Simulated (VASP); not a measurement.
# BAs in VASP: further runs, part 2 of 2

VASP 6.6.1. Earlier steps stand in the parts before.

## 3. Single point, HSE06

Contents of POSCAR:

```
BAs
1.0
    3.4292500000      0.0000000000      0.0000000000
   -1.7146250000      2.9698180000      0.0000000000
    0.0000000000      0.0000000000     15.0000000000
B As
1 1
Direct
    0.3333330000      0.6666670000      0.5000000000
    0.6666670000      0.3333330000      0.5000000000
```

Contents of INCAR.step1:

```
PREC = Accurate
ENCUT = 420
EDIFF = 1E-5
ISMEAR = -1
SIGMA = 0.05
LREAL = F
LASPH = T
NELM = 120
ALGO = Normal
ISIF = 2
LWAVE = T
LCHARG = F
GGA = PE
NBANDS = 11
GGA_COMPAT = F
NELMDL = -8
```

Contents of INCAR.step2:

```
PREC = Accurate
ENCUT = 420
EDIFF = 1E-6
ISMEAR = -1
SIGMA = 0.05
LREAL = F
LASPH = T
NELM = 120
ALGO = Normal
ISIF = 2
LWAVE = F
LCHARG = F
GGA = PE
LHFCALC = T
HFSCREEN = 0.2079
PRECFOCK = Normal
ISTART = 1
NBANDS = 11
GGA_COMPAT = F
```

Contents of KPOINTS:

```
regular mesh
0
Gamma
  6 6 1
```

Potentials or basis: VASP PAW PBE potentials, release 64 (B, As).

The run is started by

```sh
cat potpaw_PBE.64/B/POTCAR potpaw_PBE.64/As/POTCAR > POTCAR
cp INCAR.step1 INCAR
mpirun -np 1 vasp_std > vasp.out
cp INCAR.step2 INCAR
mpirun -np 1 vasp_std > vasp.out
```

OUTCAR:

```text
PREC = Accurate
   ENCUT = 420
   EDIFF = 1E-6
   ISMEAR = -1
   LREAL = F
   LASPH = T
   NELM = 120
   ISIF = 2
   GGA = PE
   LHFCALC = T
   HFSCREEN = 0.2079
   PRECFOCK = Normal
   ISTART = 1

 ion  position               nearest neighbor table
   1  0.333  0.667  0.500-   2 1.98   2 1.98   2 1.98
   2  0.667  0.333  0.500-   1 1.98   1 1.98   1 1.98

  LATTYP: Found a hexagonal cell.
 ALAT       =     3.4292500000
 C/A-ratio  =     4.3741342859

  Lattice vectors:

 A1 = (   3.4292500000,   0.0000000000,   0.0000000000)
 A2 = (  -1.7146250000,   2.9698180000,   0.0000000000)
 A3 = (   0.0000000000,   0.0000000000,  15.0000000000)

Analysis of symmetry for initial positions (statically):
=====================================================================
 Subroutine PRICEL returns:
 Original cell was already a primitive cell.

 Routine SETGRP: Setting up the symmetry group for a
 hexagonal supercell.

 Subroutine GETGRP returns: Found 12 space group operations
 (whereof 12 operations were pure point group operations)
 out of a pool of 24 trial point group operations.

The static configuration has the point symmetry D_3h.

Analysis of symmetry for dynamics (positions and initial velocities):
=====================================================================
 Subroutine PRICEL returns:
 Original cell was already a primitive cell.

 Routine SETGRP: Setting up the symmetry group for a
 hexagonal supercell.

 Subroutine GETGRP returns: Found 12 space group operations
 (whereof 12 operations were pure point group operations)
 out of a pool of 24 trial point group operations.

The dynamic configuration has the point symmetry D_3h.

 Subroutine INISYM returns: Found 12 space group operations
 (whereof 12 operations are pure point group operations),
 and found     1 'primitive' translations

[... 110 lines left out ...]
   HFSCREENC=   0.2079 screening length for correlation (either q_TF or 0.3 A-1)
   ENCUTFOCK=  -1.0 apply spherical cutoff to Coloumb kernel
   IVDW    =     0    specifies the selected vdW correction
   LEPSILON=     F    determine dielectric tensor
   LRPA    =     F    only Hartree local field effects (RPA)
 non-spin polarized calculation
  energy-cutoff  :      420.00
  volume of cell :      152.76
 maximum number of plane-waves:      2996
 NGX is ok and might be reduce to    24
  NGX = 18; NGY = 18; NGZ = 80

 number of electron       7.9999997 magnetization

 Free energy of the ion-electron system (eV)
  ---------------------------------------------------
  ext. energy  EPLUGINS =         0.00000000
  ---------------------------------------------------
  free energy    TOTEN  =       -12.32296327 eV

  energy without entropy =      -12.32296252  energy(sigma->0) =      -12.32296290

 E-fermi :  -2.7326     XC(G=0):  -2.3464

 val. band max:       -3.3416410779   @ k =   0.3333   0.3333   0.0000
 cond. band min:      -2.1234956954   @ k =   0.3333   0.3333   0.0000
 fundamental gap:      1.2181453825
 Fermi energy:        -2.7325673286

 k-point     1 :       0.0000    0.0000    0.0000
  band No.  band energies     occupation
      1     -18.5005      2.00000
      2      -7.6345      2.00000
      3      -5.2596      2.00000
      4      -5.2595      2.00000
      5       0.7653      0.00000
      6       0.9496      0.00000
      7       2.0184      0.00000
      8       2.1233      0.00000
      9       2.1234      0.00000
     10       2.4743      0.00000
     11       4.5428      0.00000
[... 71 lines left out ...]
 k-point     7 :       0.3333    0.3333    0.0000
  band No.  band energies     occupation
      1     -15.3425      2.00000
      2     -12.2104      2.00000
      3      -9.8431      2.00000
      4      -3.3416      1.99999
      5      -2.1235      0.00001
      6       3.6657      0.00000
      7       4.0489      0.00000
      8       5.7045      0.00000
      9       6.3647      0.00000
     10       6.6794      0.00000
     11       7.1538      0.00000

------------------------ aborting loop because EDIFF is reached ----------------------------------------

  FORCE on cell =-STRESS in cart. coord.  units (eV):
  Direction    XX          YY          ZZ          XY          YZ          ZX
  --------------------------------------------------------------------------------------
  -------------------------------------------------------------------------------------
  Total       -1.9638617     -1.9638622     -0.0337567      0.0000000      0.0000000      0.0000000
  in kB      -20.5968706    -20.5968760     -0.3540382      0.0000000      0.0000000      0.0000000
  external PRESSURE =     -13.8492616 kB  Pullay stress =       0.0000000 kB

 VOLUME and BASIS-vectors are now :
 -----------------------------------------------------------------------------
  energy-cutoff  :      420.00
  volume of cell :      152.76
      direct lattice vectors                 reciprocal lattice vectors
     3.429250000  0.000000000  0.000000000     0.291608952  0.168360485  0.000000000
    -1.714625000  2.969818000  0.000000000     0.000000000  0.336720971  0.000000000
     0.000000000  0.000000000 15.000000000     0.000000000  0.000000000  0.066666667

 POSITION                                       TOTAL-FORCE (eV/Angst)
 -----------------------------------------------------------------------------------
     -0.00000      1.97988      7.50000        -0.000000      0.000000      0.000000
      1.71463      0.98994      7.50000         0.000000     -0.000000      0.000000
 -----------------------------------------------------------------------------------
    total drift:                               -0.000135      0.000067      0.000000

  FREE ENERGIE OF THE ION-ELECTRON SYSTEM (eV)
  ---------------------------------------------------
  free  energy   TOTEN  =       -12.3229632747 eV

  energy  without entropy=      -12.3229625242  energy(sigma->0) =      -12.32296290
```

OUTCAR.step1:

```text
PREC = Accurate
   ENCUT = 420
   EDIFF = 1E-5
   ISMEAR = -1
   LREAL = F
[... 302 lines left out ...]
     -0.00000      1.97988      7.50000        -0.000000      0.000000      0.000000
      1.71463      0.98994      7.50000         0.000000     -0.000000      0.000000
 -----------------------------------------------------------------------------------
    total drift:                               -0.000139      0.000083      0.000000

  FREE ENERGIE OF THE ION-ELECTRON SYSTEM (eV)
  ---------------------------------------------------
  free  energy   TOTEN  =       -10.6176433723 eV

  energy  without entropy=      -10.6175949333  energy(sigma->0) =      -10.61761915
```

Wall time 69 s (1 thread of Intel Xeon 8481C, shared host); peak memory 0.34 GiB.

Results:

| Quantity | Value |
| --- | --- |
| Free energy | -12.3230 eV |
| Band gap on the k mesh | 1.22 eV |

Caveat: there is no dipole correction, which matters where the two faces differ; the PAW data sets were made with another functional, which shifts forces and pressure a little.

## 4. Single point, PBEsol

Contents of INCAR:

```
PREC = Accurate
ENCUT = 420
EDIFF = 1E-6
ISMEAR = -1
SIGMA = 0.05
LREAL = False
LASPH = True
NELM = 120
ALGO = Normal
ISIF = 2
LWAVE = False
LCHARG = True
GGA = PS
LELF = True
LVHAR = True
NBANDS = 11
GGA_COMPAT = False
NELMDL = -8
```

Contents of KPOINTS:

```
regular mesh
0
Gamma
  9 9 1
```

Contents of POSCAR:

```
BAs
1.0
    3.4292502217      0.0000000000      0.0000000000
   -1.7146251109      2.9698178080      0.0000000000
    0.0000000000      0.0000000000     15.0000000000
B As
1 1
Direct
    0.3333330000      0.6666670000      0.5000000000
    0.6666670000      0.3333330000      0.5000000000
```

The run is started by

```sh
cat potpaw_PBE.64/B/POTCAR potpaw_PBE.64/As/POTCAR > POTCAR
mpirun -np 1 vasp_std > vasp.out
```

Run time: 38 s. Hardware: 1 thread of Intel Xeon 8481C, shared host; peak memory 0.22 GiB.

It converged, with:

| Property | Result |
| --- | --- |
| Free energy | -11.2191 eV |
| Band gap on the k mesh | 0.77 eV |

Levels at points of the mesh, in eV from the valence-band top:
```tsv
k point	band 1	band 2	band 3	band 4	band 5	band 6	band 7	band 8	band 9
(0.00, 0.00, 0.00)	-13.61	-3.78	-1.54	-1.54	3.31	3.84	4.65	4.65	4.98
```

Caveat: there is no dipole correction, which matters where the two faces differ; semilocal functionals underestimate gaps, and a narrow one can read as zero; the PAW data sets were made with another functional, which shifts forces and pressure a little.

## 5. Summary

```csv
level,k mesh,cutoff (eV),grid for exact exchange (PRECFOCK),share of exact exchange,screening parameter,gap on the mesh (eV)
r2SCAN,6 × 6 × 1,460,-,-,-,1.01
HSE06,6 × 6 × 1,420,Normal,0.25,0.2079 1/Å,1.22
PBEsol,9 × 9 × 1,420,-,-,-,0.77
```

Alike in all rows: task single point; potentials or basis VASP PAW PBE potentials, release 64 (B, As); no spin polarisation; cell as given; smearing fermi-dirac 0.05 eV.

On the cell as given the gap runs from 0.77 eV (PBEsol) to 1.22 eV (HSE06); the meshes differ, which moves gaps too.

Caveats: there is no dipole correction, which matters where the two faces differ; the PAW data sets were made with another functional, which shifts forces and pressure a little; semilocal functionals underestimate gaps, and a narrow one can read as zero (at least some runs).

Absolute energies hang on the potentials; compare differences alone.
